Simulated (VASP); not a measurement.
# SiC (P6_3mc) in VASP: notebook, part 2 of 2

VASP 6.6.1. The steps go on from the part before.

**4. Single point, r2SCAN**

Contents of POSCAR:

```
SiC
1.0
    0.0000000000      0.0000000000     -5.0483410011
   -4.6129463666     -2.6632858265      0.0000000000
    0.0000000000      5.3265716530      0.0000000000
Si C
6 6
Direct
    0.5003986174      0.6666666667      0.6666666667
    0.5003986174      1.0000000000      0.3333333333
    0.5003986174      0.3333333333      0.0000000000
    0.0003986174      0.3333333333      0.3333333333
    0.0003986174      0.6666666667      0.0000000000
    0.0003986174      0.0000000000      0.6666666667
    0.1246013826      0.6666666667      0.6666666667
    0.1246013826      1.0000000000      0.3333333333
    0.1246013826      0.3333333333      0.0000000000
    0.6246013826      0.3333333333      0.3333333333
    0.6246013826      0.6666666667      0.0000000000
    0.6246013826      0.0000000000      0.6666666667
```

Contents of INCAR.step1:

```
SYSTEM = SiC
ALGO = Normal
EDIFF = 1E-5
ENCUT = 660
GGA = PE
GGA_COMPAT = .False.
ISMEAR = 0
LASPH = .True.
LCHARG = .False.
LREAL = .False.
LWAVE = .True.
NBANDS = 36
NELM = 120
PREC = Accurate
SIGMA = 0.02
```

Contents of INCAR.step2:

```
SYSTEM = SiC
ALGO = Normal
EDIFF = 1E-6
ENCUT = 660
GGA_COMPAT = .False.
ISIF = 2
ISMEAR = 0
ISTART = 1
LASPH = .True.
LCHARG = .True.
LELF = .True.
LMIXTAU = .True.
LREAL = .False.
LVHAR = .True.
LWAVE = .False.
METAGGA = R2SCAN
NBANDS = 36
NELM = 120
PREC = Accurate
SIGMA = 0.02
```

Contents of KPOINTS:

```
k-points
0
Gamma
  6 6 6
  0 0 0
```

Potentials or basis: VASP PAW PBE potentials, release 64 (Si, C).

Launch:

```
> cat potpaw_PBE.64/Si/POTCAR potpaw_PBE.64/C/POTCAR > POTCAR
> cp INCAR.step1 INCAR
> mpirun -np 1 vasp_std > vasp.out
> cp INCAR.step2 INCAR
> mpirun -np 1 vasp_std > vasp.out
```

OUTCAR:

```text
SYSTEM = SiC
   EDIFF = 1E-6
   ENCUT = 660
   ISIF = 2
   ISMEAR = 0
   ISTART = 1
   LASPH = .True.
   LREAL = .False.
   METAGGA = R2SCAN
   NELM = 120
   PREC = Accurate

 ion  position               nearest neighbor table
   1  0.500  0.667  0.667-  11 1.88  12 1.88  10 1.88   7 1.90   2 3.08   3 3.08   2 3.08   3 3.08
                             3 3.08   2 3.08   5 3.09   5 3.09   6 3.09   6 3.09   4 3.09   4 3.09
   2  0.500  0.000  0.333-  10 1.88  11 1.88  12 1.88   8 1.90   3 3.08   1 3.08   3 3.08   1 3.08
                             1 3.08   3 3.08   4 3.09   5 3.09   4 3.09   5 3.09   6 3.09   6 3.09
   3  0.500  0.333  0.000-  10 1.88  12 1.88  11 1.88   9 1.90   2 3.08   1 3.08   1 3.08   2 3.08
                             1 3.08   2 3.08   4 3.09   4 3.09   6 3.09   6 3.09   5 3.09   5 3.09
   4  0.000  0.333  0.333-   9 1.88   8 1.88   7 1.88  10 1.90   6 3.08   5 3.08   5 3.08   5 3.08
                             6 3.08   6 3.08   3 3.09   3 3.09   2 3.09   2 3.09   1 3.09   1 3.09
   5  0.000  0.667  0.000-   7 1.88   8 1.88   9 1.88  11 1.90   6 3.08   4 3.08   4 3.08   6 3.08
                             4 3.08   6 3.08   1 3.09   1 3.09   2 3.09   2 3.09   3 3.09   3 3.09
   6  0.000  0.000  0.667-   7 1.88   9 1.88   8 1.88  12 1.90   4 3.08   5 3.08   4 3.08   5 3.08
                             5 3.08   4 3.08   1 3.09   3 3.09   1 3.09   3 3.09   2 3.09   2 3.09
   7  0.125  0.667  0.667-   5 1.88   6 1.88   4 1.88   1 1.90
   8  0.125  0.000  0.333-   4 1.88   5 1.88   6 1.88   2 1.90
   9  0.125  0.333  0.000-   4 1.88   6 1.88   5 1.88   3 1.90
  10  0.625  0.333  0.333-   3 1.88   2 1.88   1 1.88   4 1.90
  11  0.625  0.667  0.000-   1 1.88   2 1.88   3 1.88   5 1.90
[... 8 lines left out ...]
 A1 = (  -4.6129463666,  -2.6632858265,   0.0000000000)
 A2 = (   0.0000000000,   5.3265716530,   0.0000000000)
 A3 = (   0.0000000000,   0.0000000000,  -5.0483410011)

Analysis of symmetry for initial positions (statically):
=====================================================================
 Subroutine PRICEL returns following result:

  LATTYP: Found a hexagonal cell.
 ALAT       =     3.0752975774
 C/A-ratio  =     1.6415780503

  Lattice vectors:

[... 179 lines left out ...]
 maximum number of plane-waves:      4812
   NGX = 21   NGY = 23   NGZ = 23

 number of electron      48.0000002 magnetization

 Free energy of the ion-electron system (eV)
  ---------------------------------------------------
  ext. energy  EPLUGINS =         0.00000000
  ---------------------------------------------------
  free energy    TOTEN  =      -115.94100509 eV

  energy without entropy =     -115.94100509  energy(sigma->0) =     -115.94100509

 E-fermi :   8.2817     XC(G=0): -11.9288

 val. band max:        8.1436072953   @ k =   0.0000   0.0000   0.0000
 cond. band min:      10.8040701754   @ k =   0.0000   0.0000   0.0000
 fundamental gap:      2.6604628801
 Fermi energy:         8.2817257022

 k-point     1 :       0.0000    0.0000    0.0000
  band No.  band energies     occupation
      1      -8.2099      2.00000
      2      -4.5833      2.00000
      3      -3.6264      2.00000
      4      -3.6264      2.00000
      5      -3.6264      2.00000
      6      -3.6264      2.00000
[... 925 lines left out ...]
     35      16.1394      0.00000
     36      16.1394      0.00000

 [... further k-points ...]

------------------------ aborting loop because EDIFF is reached ----------------------------------------

  FORCE on cell =-STRESS in cart. coord.  units (eV):
  Direction    XX          YY          ZZ          XY          YZ          ZX
  --------------------------------------------------------------------------------------
  -------------------------------------------------------------------------------------
  Total       -0.3189851     -0.3189851     -0.3210565      0.0000000      0.0000000      0.0000000
  in kB       -4.1200840     -4.1200840     -4.1468394      0.0000000      0.0000000      0.0000000
  external PRESSURE =      -4.1290025 kB  Pullay stress =       0.0000000 kB

 VOLUME and BASIS-vectors are now :
 -----------------------------------------------------------------------------
  energy-cutoff  :      660.00
  volume of cell :      124.04
      direct lattice vectors                 reciprocal lattice vectors
     0.000000000  0.000000000 -5.048341001     0.000000000  0.000000000 -0.198084876
    -4.612946367 -2.663285827  0.000000000    -0.216781189  0.000000000  0.000000000
     0.000000000  5.326571653  0.000000000    -0.108390595  0.187738017  0.000000000

 POSITION                                       TOTAL-FORCE (eV/Angst)
 -----------------------------------------------------------------------------------
     -3.07530      1.77552     -2.52618         0.000000     -0.000000     -0.000494
      0.00000      1.77552     -2.52618        -0.000000     -0.000000     -0.000494
     -1.53765     -0.88776     -2.52618        -0.000000     -0.000000     -0.000494
     -1.53765      0.88776     -0.00201        -0.000000     -0.000000     -0.000494
     -3.07530     -1.77552     -0.00201        -0.000000      0.000000     -0.000494
      0.00000      3.55105     -0.00201        -0.000000     -0.000000     -0.000494
     -3.07530      1.77552     -0.62903         0.000000     -0.000000      0.000494
      0.00000      1.77552     -0.62903         0.000000      0.000000      0.000494
     -1.53765     -0.88776     -0.62903        -0.000000      0.000000      0.000494
     -1.53765      0.88776     -3.15320         0.000000      0.000000      0.000494
     -3.07530     -1.77552     -3.15320         0.000000     -0.000000      0.000494
      0.00000      3.55105     -3.15320        -0.000000      0.000000      0.000494
 -----------------------------------------------------------------------------------
    total drift:                                0.000000     -0.000000     -0.001998

  FREE ENERGIE OF THE ION-ELECTRON SYSTEM (eV)
  ---------------------------------------------------
  free  energy   TOTEN  =      -115.9410050910 eV

  energy  without entropy=     -115.9410050910  energy(sigma->0) =     -115.94100509
```

OUTCAR.step1:

```text
SYSTEM = SiC
   EDIFF = 1E-5
   ENCUT = 660
   GGA = PE
   ISMEAR = 0
   LASPH = .True.
   LREAL = .False.
   NELM = 120
[... 1209 lines left out ...]
     -1.53765      0.88776     -3.15320         0.000000     -0.000000     -0.001718
     -3.07530     -1.77552     -3.15320         0.000000      0.000000     -0.001718
      0.00000      3.55105     -3.15320        -0.000000      0.000000     -0.001718
 -----------------------------------------------------------------------------------
    total drift:                                0.000000     -0.000000      0.000124

  FREE ENERGIE OF THE ION-ELECTRON SYSTEM (eV)
  ---------------------------------------------------
  free  energy   TOTEN  =       -90.3293574478 eV

  energy  without entropy=      -90.3293574478  energy(sigma->0) =      -90.32935745
```

Wall time 11 min (1 thread of Oxide Virtual Turin-like, shared host); peak memory 0.37 GiB.

Results:

```yaml
Free_energy: -115.9410 eV
Pressure: -0.4 GPa
Band_gap_on_the_k_mesh: 2.66 eV
```

Caveat: the PAW data sets were made with another functional, which shifts forces and pressure a little. A k mesh can miss the band edges.

**5. Summary**

```csv
task,cell,k mesh,cutoff (eV),gap on the mesh (eV),pressure (GPa)
relaxation of the atoms,"atoms relaxed from a = 3.075, b = 3.075, c = 5.149 Å, angles 90.0, 90.0, 120.0°, 4 atoms, atomic positions A",12 × 12 × 6,520,2.55,-4.4
relaxation of the atoms,"atoms relaxed from a = 3.075, b = 3.075, c = 4.846 Å, angles 90.0, 90.0, 120.0°, 4 atoms, atomic positions B",12 × 12 × 6,520,2.63,9.8
single point,"a = 5.048, b = 5.327, c = 5.327 Å, angles 120.0, 90.0, 90.0°, 12 atoms, atomic positions C",6 × 6 × 6,660,2.66,-0.4
```

Alike in all rows: level r2SCAN; potentials or basis VASP PAW PBE potentials, release 64 (Si, C); no spin polarisation; smearing gaussian 0.02 eV.

Caveats: the PAW data sets were made with another functional, which shifts forces and pressure a little.

Absolute energies hang on the potentials; compare differences alone.
